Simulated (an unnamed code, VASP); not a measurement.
## SiNi: VASP beside the unnamed code

Contents of INCAR:

```
SYSTEM = SiNi
PREC = Accurate
ENCUT = 520
EDIFF = 1E-7
ISMEAR = -1
SIGMA = 0.0198
LREAL = .FALSE.
LASPH = .TRUE.
NELM = 100
ALGO = Normal
ISIF = 2
LWAVE = .FALSE.
LCHARG = .FALSE.
GGA = PE
NBANDS = 22
```

The input KPOINTS:

```
Automatic mesh
0
G
  6 6 4
  0 0 0
```

Contents of POSCAR:

```
SiNi
1.0
    3.4839890000      0.0000000000      0.0000000000
   -1.7419940000      3.0172260000      0.0000000000
    0.0000000000      0.0000000000      4.5452540000
Ni Si
2 2
Direct
    0.0000000000      0.0000000000      0.0000000000
    0.0000000000      0.0000000000      0.5000000000
    0.3333000000      0.6667000000      0.2500000000
    0.6666000000      0.3333000000      0.7500000000
```

Input for the unnamed code:

```yaml
crystal:
  lattice:
    - [3.483989, 0.0, 0.0]
    - [-1.741994, 3.017226, 0.0]
    - [0.0, 0.0, 4.545254]
  atoms:
    - { symbol: Ni, position: [0.0, 0.0, 0.0] }
    - { symbol: Ni, position: [0.0, 0.0, 0.5] }
    - { symbol: Si, position: [0.3333, 0.6667, 0.25] }
    - { symbol: Si, position: [0.6666, 0.3333, 0.75] }
  symmetry: { tolerance: 0.0003 }
kpoints:
  mp_grid: { grid: [6, 6, 4], shift: [0, 0, 0] }
magnetization:
  spin_polarized: false
scf:
  occupations: { method: fermi_dirac, width: 0.0198 }
hamiltonian:
  pseudopotentials: { kind: paw }
  xc: pbe
basis:
  ecutwfc: 500
output:
  forces: true
  stress: true
  eigenvalues: true
```

Alike in both runs: task single point; functional PBE; k mesh 6 × 6 × 4; occupations fermi-dirac, width 0.0198 eV; no spin polarisation.

|  | VASP | unnamed code |
| --- | --- | --- |
| version | VASP 6.6.1 | unnamed code |
| potentials or method | VASP PAW PBE potentials, release 64 (Ni, Si) | PAW plane waves |
| plane-wave cutoff (eV) | 520 | 500 |
| valence electrons in the cell | 28 | 44 |

|  | VASP | unnamed code | unnamed code less VASP |
| --- | --- | --- | --- |
| gap on the k mesh at the Fermi level (eV) | none | none | - |
| pressure (GPa) | 15.4 | 15.5 | +0.18 |
| traceless stress, the component that is largest in VASP (GPa) | 9.52 | 9.53 | +0.005 |

A gap of «none» marks a metal or a gap that the smearing closes. With one functional, cell and mesh, what is left measures potentials, basis and numerics. VASP's potentials hold 28 valence electrons a cell and the unnamed code's 44, so a difference there can come from the potentials and not from the codes. The unnamed code's warnings: structure snapped to symmetry.

Run times:

- unnamed code: 2.2 s of wall time on 1 thread of an Arm Neoverse V1, started by `dft run input.yaml --threads 1 --pin off --max-ram 2560MiB --backend cpu --events-out ev --progress --plain --runs-dir out`.

Each time is that of a single run on a host shared with other jobs, which can slow it. A time includes anything else that the run computed. The unnamed code was a development build.
